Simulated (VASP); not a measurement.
# Ho (Pm-3m) in VASP: single point with PBEsol

Aim: the single point of Ho with PBEsol.

All numbers are computed with VASP 6.6.1; they aren't measurements. Logs are shortened: lines on timing, memory, paths and dates and some standing lists are left out, and cuts for length are marked.

**1. The cell of the first run**

Symmetry: Pm-3m, No. 221, cubic system. The conventional cell has a = 3.154 Å, b = 3.154 Å, c = 3.154 Å, α = 90.00°, β = 90.00°, γ = 90.00°. Within 4.2 Å of Ho (site symmetry m-3m) lie 6 Ho at 3.15 Å.

This isn't the form of Ho at room conditions, which is hcp.

**2. Single point, PBEsol**

File INCAR:

```
SYSTEM = Ho
ALGO = All
EDIFF = 1E-6
ENCUT = 690
GGA = PS
GGA_COMPAT = .False.
ISEARCH = 1
ISIF = 2
ISMEAR = -1
KPAR = 4
LASPH = .True.
LCHARG = .False.
LMAXMIX = 6
LREAL = .False.
LWAVE = .False.
NBANDS = 16
NELM = 300
PREC = Accurate
SIGMA = 0.13605693000000002
```

File KPOINTS:

```
k-points
0
Gamma
  10 10 10
  0 0 0
```

File POSCAR:

```
Ho
1.0
    3.1540637901      0.0000000000      0.0000000000
    0.0000000000      3.1540637901      0.0000000000
    0.0000000000      0.0000000000      3.1540637901
Ho
1
Direct
    0.0000000000      0.0000000000      0.0000000000
```

Potentials or basis: VASP PAW PBE potentials, release 64 (Ho).

Started as:

```bash
cat potpaw_PBE.64/Ho/POTCAR > POTCAR
mpirun -np 4 vasp_std > vasp.out
```

OUTCAR:

```text
SYSTEM = Ho
   EDIFF = 1E-6
   ENCUT = 690
   GGA = PS
   ISIF = 2
   ISMEAR = -1
   LASPH = .True.
   LREAL = .False.
   NELM = 300
   PREC = Accurate

 ion  position               nearest neighbor table
   1  0.000  0.000  0.000-

  LATTYP: Found a simple cubic cell.
 ALAT       =     3.1540637901

  Lattice vectors:

 A1 = (   3.1540637901,   0.0000000000,   0.0000000000)
 A2 = (   0.0000000000,   3.1540637901,   0.0000000000)
 A3 = (   0.0000000000,   0.0000000000,   3.1540637901)

Analysis of symmetry for initial positions (statically):
=====================================================================
 Subroutine PRICEL returns:
 Original cell was already a primitive cell.

 Routine SETGRP: Setting up the symmetry group for a
 simple cubic supercell.

 Subroutine GETGRP returns: Found 48 space group operations
 (whereof 48 operations were pure point group operations)
 out of a pool of 48 trial point group operations.

The static configuration has the point symmetry O_h .

Analysis of symmetry for dynamics (positions and initial velocities):
=====================================================================
 Subroutine PRICEL returns:
 Original cell was already a primitive cell.

 Routine SETGRP: Setting up the symmetry group for a
 simple cubic supercell.

 Subroutine GETGRP returns: Found 48 space group operations
 (whereof 48 operations were pure point group operations)
 out of a pool of 48 trial point group operations.

The dynamic configuration has the point symmetry O_h .

 Subroutine INISYM returns: Found 48 space group operations
 (whereof 48 operations are pure point group operations),
 and found     1 'primitive' translations

----------------------------------------------------------------------------------------

                                     Primitive cell

  volume of cell :      31.3770

  direct lattice vectors                    reciprocal lattice vectors
     3.154063790  0.000000000  0.000000000     0.317051292  0.000000000  0.000000000
     0.000000000  3.154063790  0.000000000     0.000000000  0.317051292  0.000000000
     0.000000000  0.000000000  3.154063790     0.000000000  0.000000000  0.317051292

  length of vectors
     3.154063790  3.154063790  3.154063790     0.317051292  0.317051292  0.317051292

  position of ions in fractional coordinates (direct lattice)
     0.000000000  0.000000000  0.000000000

  ion indices of the primitive-cell ions
   primitive index   ion index
                 1           1

----------------------------------------------------------------------------------------

 KPOINTS: k-points

Automatic generation of k-mesh.
 Grid dimensions read from file:
 generate k-points for:   10   10   10

 Generating k-lattice:

  Cartesian coordinates                     Fractional coordinates (reciprocal lattice)
     0.031705129  0.000000000  0.000000000     0.100000000  0.000000000  0.000000000
     0.000000000  0.031705129  0.000000000     0.000000000  0.100000000  0.000000000
     0.000000000  0.000000000  0.031705129     0.000000000  0.000000000  0.100000000

  Length of vectors
     0.031705129  0.031705129  0.031705129

  Shift w.r.t. Gamma in fractional coordinates (k-lattice)
     0.000000000  0.000000000  0.000000000

 Subroutine IBZKPT returns following result:
 ===========================================

 Found     56 irreducible k-points:

 Following reciprocal coordinates:
            Coordinates               Weight
  0.000000  0.000000  0.000000      1.000000
  0.100000  0.000000  0.000000      6.000000
  0.200000  0.000000  0.000000      6.000000
  0.300000  0.000000  0.000000      6.000000
  0.400000  0.000000  0.000000      6.000000
  0.500000  0.000000  0.000000      3.000000
[... 16 lines left out ...]
  0.200000  0.100000  0.100000     24.000000
  0.300000  0.100000  0.100000     24.000000
 [... further k-points ...]
   k-points           NKPTS =     56   k-points in BZ     NKDIM =     56   number of bands    NBANDS=     16
   number of dos      NEDOS =    301   number of ions     NIONS =      1
   total plane-waves  NPLWV =  21952
   dimension x,y,z NGX =    28 NGY =   28 NGZ =   28
   dimension x,y,z NGXF=    56 NGYF=   56 NGZF=   56
   ions per type =               1
   NGX,Y,Z   is equivalent  to a cutoff of  14.76, 14.76, 14.76 a.u.
   NGXF,Y,Z  is equivalent  to a cutoff of  29.52, 29.52, 29.52 a.u.
 SYSTEM =  Ho
   PREC   = accura    normal or accurate (medium, high low for compatibility)
   ISTART =      0    job   : 0-new  1-cont  2-samecut
   ICHARG =      2    charge: 1-file 2-atom 10-const
   ISPIN  =      1    spin polarized calculation?
   LNONCOLLINEAR =      F non collinear calculations
   LSORBIT =      F    spin-orbit coupling
   LASPH  =      T    aspherical Exc in radial PAW
   ENCUT  =  690.0 eV  50.71 Ry    7.12 a.u.   6.76  6.76  6.76*2*pi/ulx,y,z
   NELM   =    300;   NELMIN=  2; NELMDL= -5     # of ELM steps
   EDIFF  = 0.1E-05   stopping-criterion for ELM
   LREAL  =      F    real-space projection
[... 7 lines left out ...]
   TEBEG  =    0.0;   TEEND  =   0.0 temperature during run
   PSTRESS=    0.0 pullay stress
   NELECT =      21.0000    total number of electrons
   NUPDOWN=      -1.0000    fix difference up-down
   EMIN   =  10.00;   EMAX   =-10.00  energy-range for DOS
   EFERMI =   0.00;   METHOD = LEGACY
   ISMEAR =    -1;   SIGMA  =   0.14  broadening in eV -4-tet -1-fermi 0-gaus
   EFERMI_NEDOS =   21; number of points for ismear=-14 and -15
   IALGO  =     58    algorithm
   IMIX   =      4    mixing-type and parameters
     AMIX     =   0.40;   BMIX     =  1.00
     AMIX_MAG =   1.60;   BMIX_MAG =  1.00
  volume/ion in A,a.u.               =      31.38       211.74
  Fermi-wavevector in a.u.,A,eV,Ry     =   1.432004  2.706095 27.900575  2.050634
  Thomas-Fermi vector in A             =   2.551679
   LORBIT       =      0    0 simple, 1 ext, 2 COOP (PROOUT), +10 PAW based schemes
   GGA     = PS    functional components
   LHFCALC =     F    Hartree Fock is set to
   AEXX    =    0.0000 exact exchange contribution
   IVDW    =     0    specifies the selected vdW correction
   LEPSILON=     F    determine dielectric tensor
   LRPA    =     F    only Hartree local field effects (RPA)
 non-spin polarized calculation
  energy-cutoff  :      690.00
  volume of cell :       31.38
 maximum number of plane-waves:      1328
 NGX is ok and might be reduce to    28

 number of electron      20.9999992 magnetization

 Free energy of the ion-electron system (eV)
  ---------------------------------------------------
  ext. energy  EPLUGINS =         0.00000000
  ---------------------------------------------------
  free energy    TOTEN  =        -4.53654112 eV

  energy without entropy =       -3.59902033  energy(sigma->0) =       -4.06778073

 E-fermi :   2.1210     XC(G=0): -10.1727

 val. band max:        2.1194937502   @ k =   0.5000   0.4000   0.0000
 cond. band min:       2.1254388879   @ k =   0.5000   0.5000   0.0000
 fundamental gap:      0.0059451377
 Fermi energy:         2.1210424358

 k-point     1 :       0.0000    0.0000    0.0000
  band No.  band energies     occupation
      1     -44.6874      2.00000
      2     -19.5478      2.00000
      3     -19.5478      2.00000
      4     -19.5478      2.00000
      5      -2.5088      2.00000
      6       1.8986      1.67188
[... 8 lines left out ...]
     15       9.8176      0.00000
     16       9.8176      0.00000

 k-point     2 :       0.1000    0.0000    0.0000
  band No.  band energies     occupation
      1     -44.6801      2.00000
      2     -19.6593      2.00000
      3     -19.5384      2.00000
      4     -19.5384      2.00000
      5      -2.2739      2.00000
      6       1.8675      1.73001
[... 8 lines left out ...]
     15       9.2457      0.00000
     16       9.5000      0.00000

 k-point     3 :       0.2000    0.0000    0.0000
  band No.  band energies     occupation
      1     -44.6610      2.00000
      2     -19.9406      2.00000
      3     -19.5136      2.00000
      4     -19.5136      2.00000
      5      -1.6442      2.00000
      6       1.8204      1.80111
[... 8 lines left out ...]
     15       8.1684      0.00000
     16       8.1684      0.00000

 k-point     4 :       0.3000    0.0000    0.0000
  band No.  band energies     occupation
      1     -44.6373      2.00000
      2     -20.2697      2.00000
      3     -19.4827      2.00000
      4     -19.4827      2.00000
      5      -0.7858      2.00000
      6       1.7876      1.84036
[... 8 lines left out ...]
     15       7.1895      0.00000
     16       7.1895      0.00000

 k-point     5 :       0.4000    0.0000    0.0000
  band No.  band energies     occupation
      1     -44.6180      2.00000
      2     -20.5228      2.00000
      3     -19.4576      2.00000
      4     -19.4576      2.00000
      5       0.1039      2.00000
      6       1.7451      1.88048
[... 8 lines left out ...]
     15       6.5335      0.00000
     16       6.5336      0.00000

 k-point     6 :       0.5000    0.0000    0.0000
  band No.  band energies     occupation
      1     -44.6105      2.00000
      2     -20.6167      2.00000
      3     -19.4479      2.00000
      4     -19.4479      2.00000
      5       0.5948      1.99997
      6       1.6651      1.93187
[... 8 lines left out ...]
     15       6.3031      0.00000
     16       6.3031      0.00000
[... 267 lines left out ...]
 k-point    21 :       0.5000    0.5000    0.0000
  band No.  band energies     occupation
      1     -44.5360      2.00000
      2     -20.4572      2.00000
      3     -20.4572      2.00000
      4     -19.3539      2.00000
      5       0.4971      1.99999
      6       1.7763      1.85200
[... 8 lines left out ...]
     15       7.0696      0.00000
     16       7.0953      0.00000

 k-point    22 :       0.1000    0.1000    0.1000
  band No.  band energies     occupation
      1     -44.6656      2.00000
      2     -19.6539      2.00000
      3     -19.6318      2.00000
      4     -19.6318      2.00000
      5      -1.8076      2.00000
      6       1.8698      1.72594
[... 8 lines left out ...]
     15       8.3806      0.00000
     16       8.8662      0.00000

 k-point    23 :       0.2000    0.1000    0.1000
  band No.  band energies     occupation
      1     -44.6466      2.00000
      2     -19.9183      2.00000
      3     -19.6188      2.00000
      4     -19.6058      2.00000
      5      -1.1886      2.00000
      6       1.8303      1.78769
[... 8 lines left out ...]
     15       7.4566      0.00000
     16       7.7191      0.00000

 k-point    24 :       0.3000    0.1000    0.1000
  band No.  band energies     occupation
      1     -44.6230      2.00000
      2     -20.2435      2.00000
      3     -19.5860      2.00000
      4     -19.5734      2.00000
      5      -0.3493      2.00000
      6       1.7954      1.83167
[... 8 lines left out ...]
     15       6.6673      0.00000
     16       6.9604      0.00000

 [... further k-points ...]

------------------------ aborting loop because EDIFF is reached ----------------------------------------

  FORCE on cell =-STRESS in cart. coord.  units (eV):
  Direction    XX          YY          ZZ          XY          YZ          ZX
  --------------------------------------------------------------------------------------
  -------------------------------------------------------------------------------------
  Total       -0.0322668     -0.0322668     -0.0322668     -0.0000000     -0.0000000     -0.0000000
  in kB       -1.6476144     -1.6476144     -1.6476144     -0.0000000     -0.0000000     -0.0000000
  external PRESSURE =      -1.6476144 kB  Pullay stress =       0.0000000 kB

 VOLUME and BASIS-vectors are now :
 -----------------------------------------------------------------------------
  energy-cutoff  :      690.00
  volume of cell :       31.38
      direct lattice vectors                 reciprocal lattice vectors
     3.154063790  0.000000000  0.000000000     0.317051292  0.000000000  0.000000000
     0.000000000  3.154063790  0.000000000     0.000000000  0.317051292  0.000000000
     0.000000000  0.000000000  3.154063790     0.000000000  0.000000000  0.317051292

 POSITION                                       TOTAL-FORCE (eV/Angst)
 -----------------------------------------------------------------------------------
      0.00000      0.00000      0.00000         0.000000      0.000000      0.000000
 -----------------------------------------------------------------------------------
    total drift:                               -0.000000     -0.000000     -0.000000

  FREE ENERGIE OF THE ION-ELECTRON SYSTEM (eV)
  ---------------------------------------------------
  free  energy   TOTEN  =        -4.5365411248 eV

  energy  without entropy=       -3.5990079078  energy(sigma->0) =       -4.06777452
```

It took 32 s on 4 MPI ranks of Intel Xeon 6975P-C (Granite Rapids), shared host; peak memory 0.21 GiB.

Results:

```yaml
Free_energy: -4.5365 eV
Pressure: -0.2 GPa
Band_gap_on_the_k_mesh: zero (an odd number of electrons rules out a gap without spin polarisation)
```

Levels at points of the mesh, in eV from the Fermi level:
| k point | band 10 | band 11 | band 12 | band 13 | band 14 | band 15 |
| --- | --- | --- | --- | --- | --- | --- |
| (0.00, 0.00, 0.00) | -0.15 | -0.15 | -0.08 | 0.14 | 0.14 | 7.70 |
| (0.50, 0.00, 0.00) | -0.12 | -0.01 | -0.01 | 0.88 | 1.07 | 4.18 |
| (0.50, 0.50, 0.00) | -0.17 | -0.04 | 0.00 | 0.94 | 4.93 | 4.95 |
| (0.50, 0.50, 0.50) | -0.07 | -0.07 | -0.06 | -0.06 | -0.06 | 6.37 |

Caveat: the PAW data sets were made with another functional, which shifts forces and pressure a little; spin-orbit coupling is left out, which moves the levels of the heavy elements; semilocal functionals describe open f shells poorly, which spoils levels, moments and volumes.
